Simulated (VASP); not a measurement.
# TaTeSe in VASP: further runs, part 2 of 2

VASP 6.6.1. The steps go on from the part before.

### 3 Single point, PBE+D3(BJ)

This run uses another cell than the first one.

Contents of INCAR:

```
SYSTEM = TaTeSe
PREC = Accurate
ENCUT = 400
EDIFF = 1E-6
ISMEAR = 0
SIGMA = 0.1
LREAL = .FALSE.
LASPH = .TRUE.
NELM = 120
ALGO = Normal
ISIF = 2
LWAVE = .FALSE.
LCHARG = .FALSE.
LDIPOL = .TRUE.
IDIPOL = 3
DIPOL = 0.5 0.5 0.500
GGA = PE
IVDW = 12
NBANDS = 18
GGA_COMPAT = .FALSE.
NELMDL = -8
```

Contents of KPOINTS:

```
regular mesh
0
G
  15 15 1
  0 0 0
```

Contents of POSCAR:

```
TaTeSe
1.0
    3.5490000000      0.0000000000      0.0000000000
   -1.7745000000      3.0735241580      0.0000000000
    0.0000000000      0.0000000000     32.0000000000
Ta Se Te
1 1 1
Direct
    0.0000000000      0.0000000000      0.5033278924
    0.3333333333      0.6666666667      0.5550123340
    0.6666666667      0.3333333333      0.4418248340
```

Potentials or basis: VASP PAW PBE potentials, release 64 (Ta_pv, Se, Te).

Run with:

```console
> cat potpaw_PBE.64/Ta_pv/POTCAR potpaw_PBE.64/Se/POTCAR potpaw_PBE.64/Te/POTCAR > POTCAR
> mpirun -np 1 vasp_std > vasp.out
```

OUTCAR:

```text
SYSTEM = TaTeSe
   PREC = Accurate
   ENCUT = 400
   EDIFF = 1E-6
   ISMEAR = 0
   LREAL = .FALSE.
   LASPH = .TRUE.
   NELM = 120
   ISIF = 2
   GGA = PE
   IVDW = 12
   NELMDL = -8
 IVDW          = 12

 ion  position               nearest neighbor table
   1  0.000  0.000  0.503-   2 2.63   2 2.63   2 2.63   3 2.84   3 2.84   3 2.84
   2  0.333  0.667  0.555-   1 2.63   1 2.63   1 2.63
   3  0.667  0.333  0.442-   1 2.84   1 2.84   1 2.84

  LATTYP: Found a hexagonal cell.
 ALAT       =     3.5490000000
 C/A-ratio  =     9.0166244012

  Lattice vectors:

 A1 = (   3.5490000000,   0.0000000000,   0.0000000000)
 A2 = (  -1.7745000000,   3.0735241580,   0.0000000000)
 A3 = (   0.0000000000,   0.0000000000,  32.0000000000)

Analysis of symmetry for initial positions (statically):
=====================================================================
 Subroutine PRICEL returns:
 Original cell was already a primitive cell.

 Routine SETGRP: Setting up the symmetry group for a
 hexagonal supercell.

 Subroutine GETGRP returns: Found  6 space group operations
 (whereof  6 operations were pure point group operations)
 out of a pool of 24 trial point group operations.

[... 173 lines left out ...]

 k-point     1 :       0.0000    0.0000    0.0000
  band No.  band energies     occupation
      1     -37.4837      2.00000
      2     -37.4837      2.00000
      3     -37.4356      2.00000
      4     -16.2680      2.00000
      5     -14.7917      2.00000
      6      -8.0761      2.00000
[... 481 lines left out ...]
      5     -13.0338      2.00000
      6      -7.8959      2.00000
[... 10 lines left out ...]
     17       2.7204      0.00000
     18       3.4977      0.00000

 [... further k-points ...]

------------------------ aborting loop because EDIFF is reached ----------------------------------------

 vacuum level on the upper side and lower side of the slab       (xc-potential included)         0.258        -0.272

 Edisp (eV)   -1.00894

 E8    (eV) :    -0.4984

  FORCE on cell =-STRESS in cart. coord.  units (eV):
  Direction    XX          YY          ZZ          XY          YZ          ZX
  --------------------------------------------------------------------------------------
  -------------------------------------------------------------------------------------
  Total      -1.19682    -1.19682    -2.42970    -0.00000     0.00000    -0.00000
  in kB      -5.49346    -5.49346   -11.15248    -0.00000     0.00000    -0.00000
  external pressure =       -7.38 kB  Pullay stress =        0.00 kB

 VOLUME and BASIS-vectors are now :
 -----------------------------------------------------------------------------
  energy-cutoff  :      400.00
  volume of cell :      349.05
      direct lattice vectors                 reciprocal lattice vectors
     3.549000000  0.000000000  0.000000000     0.281769513  0.162679704  0.000000000
    -1.774500000  3.073524158  0.000000000     0.000000000  0.325359408  0.000000000
     0.000000000  0.000000000 32.000000000     0.000000000  0.000000000  0.031250000

 POSITION                                       TOTAL-FORCE (eV/Angst)
 -----------------------------------------------------------------------------------
      0.00000      0.00000     16.10649        -0.000000      0.000000     -0.105590
     -0.00000      2.04902     17.76039         0.000000      0.000000     -0.607306
      1.77450      1.02451     14.13839        -0.000000     -0.000000      0.712896
 -----------------------------------------------------------------------------------
    total drift:                                0.000000     -0.000000     -0.000190

  FREE ENERGIE OF THE ION-ELECTRON SYSTEM (eV)
  ---------------------------------------------------
  free  energy   TOTEN  =       -21.0309926431 eV

  energy  without entropy=      -21.0141502004  energy(sigma->0) =      -21.02257142

 vacuum level on the upper side and lower side of the slab         2.421         1.880
```

OSZICAR:

```text
N       E                     dE             d eps       ncg     rms          rms(c)
DAV:   1     0.102620458389E+03    0.10262E+03   -0.84999E+03  1260   0.718E+02
DAV:   2    -0.104139299285E+02   -0.11303E+03   -0.11096E+03  1322   0.157E+02
DAV:   3    -0.208499397458E+02   -0.10436E+02   -0.10373E+02  1410   0.464E+01
[... 18 lines left out ...]
DAV:  22    -0.200220411105E+02   -0.28620E-04   -0.80654E-07  1036   0.308E-03    0.748E-04
DAV:  23    -0.200220474232E+02   -0.63127E-05   -0.13299E-07  1022   0.125E-03    0.586E-04
DAV:  24    -0.200220516777E+02   -0.42544E-05   -0.13407E-07   960   0.111E-03    0.337E-04
DAV:  25    -0.200220529046E+02   -0.12270E-05   -0.18158E-08   916   0.411E-04    0.127E-04
DAV:  26    -0.200220538793E+02   -0.97469E-06   -0.19293E-08   878   0.316E-04
   1 F= -.21030993E+02 E0= -.21022571E+02  d E =-.168424E-01
```

stdout:

```text
POSCAR found type information on POSCAR TaSeTe
 POSCAR found :  3 types and       3 ions
 scaLAPACK will be used
 LDA part: xc-table for (Slater+PW92), standard interpolation
 POSCAR, INCAR and KPOINTS ok, starting setup
 FFT: planning ... GRIDC
 FFT: planning ... GRID_SOFT
 FFT: planning ... GRID
 WAVECAR not read
 entering main loop
```

Wall time 3.8 min (1 thread of Intel Xeon 8481C, shared host); peak memory 0.42 GiB.

What came out:

```
Free energy                : -21.0310 eV
Largest force              : 0.713 eV/Å
Band gap on the k mesh     : zero (an odd number of electrons rules out a gap without spin polarisation)
Dispersion energy per atom : -0.336 eV
```

Forces on the atoms (eV/Å):
```
Ta   0.000  0.000 -0.106
Se   0.000  0.000 -0.607
Te   0.000  0.000  0.713
```

Caveat: spin-orbit coupling is left out, which moves the levels of the heavy elements; an odd number of electrons without spin polarisation forces a metal; a magnetic or distorted state may lie lower.

### 4 Single point, PBE+D3(BJ)

This run uses another cell than the first one.

Contents of INCAR:

```
ALGO = Normal ; DIPOL = 0.5 0.5 0.500
EDIFF = 1E-6 ; ENCUT = 400
GGA = PE ; GGA_COMPAT = F
IDIPOL = 3 ; ISIF = 2
ISMEAR = 0 ; IVDW = 12
LASPH = T ; LCHARG = T
LDIPOL = T ; LELF = T
LREAL = F ; LVACPOTAV = T
LVHAR = T ; LWAVE = F
NBANDS = 18 ; NELM = 120
NELMDL = -8 ; PREC = Accurate
SIGMA = 0.1
```

Contents of KPOINTS:

```
k-points
0
Gamma
  15 15 1
```

Contents of POSCAR:

```
TaTeSe
1.0
    3.5020000000      0.0000000000      0.0000000000
   -1.7510000000      3.0328209641      0.0000000000
    0.0000000000      0.0000000000     32.0000000000
Ta Se Te
1 1 1
Direct
    0.0000000000      0.0000000000      0.5033278924
    0.3333333333      0.6666666667      0.5550123340
    0.6666666667      0.3333333333      0.4418248340
```

Run with:

```console
> cat potpaw_PBE.64/Ta_pv/POTCAR potpaw_PBE.64/Se/POTCAR potpaw_PBE.64/Te/POTCAR > POTCAR
> mpirun -np 1 vasp_std > vasp.out
```

It took 3.4 min on 1 thread of Intel Xeon 8481C, shared host; peak memory 0.41 GiB.

The run converged. Its results:

* Free energy: -21.0478 eV
* Largest force: 0.475 eV/Å
* Band gap on the k mesh: zero (an odd number of electrons rules out a gap without spin polarisation)
* Dispersion energy per atom: -0.346 eV

Forces in eV/Å, atoms in the order of the input:
```
Ta   0.000  0.000 -0.165
Se   0.000  0.000 -0.310
Te   0.000  0.000  0.475
```

Levels at points of the mesh, in eV from the Fermi level:
```csv
k point,band 8,band 9,band 10,band 11,band 12,band 13,band 14,band 15
"(0.00, 0.00, 0.00)",-2.46,-2.46,-0.13,0.36,0.36,0.94,0.94,3.41
```

Caveat: spin-orbit coupling is left out, which moves the levels of the heavy elements; an odd number of electrons without spin polarisation forces a metal; a magnetic or distorted state may lie lower.

### 5 Summary

```csv
cell,gap on the mesh (eV),largest force (eV/Å)
"a = 3.407, b = 3.407, c = 32.000 Å, angles 90.0, 90.0, 120.0°, 3 atoms, atomic positions A",none,1.55
"a = 3.549, b = 3.549, c = 32.000 Å, angles 90.0, 90.0, 120.0°, 3 atoms, atomic positions B",none,0.71
"a = 3.502, b = 3.502, c = 32.000 Å, angles 90.0, 90.0, 120.0°, 3 atoms, atomic positions B",none,0.47
```

Alike in all rows: task single point; level PBE+D3(BJ); potentials or basis VASP PAW PBE potentials, release 64 (Ta_pv, Se, Te); no spin polarisation; k mesh 15 × 15 × 1; cutoff (eV) 400; smearing gaussian 0.1 eV.

Caveats: spin-orbit coupling is left out, which moves the levels of the heavy elements; an odd number of electrons without spin polarisation forces a metal; a magnetic or distorted state may lie lower.

Total energies depend on the potentials used, so only differences within one code and one set of settings carry meaning.
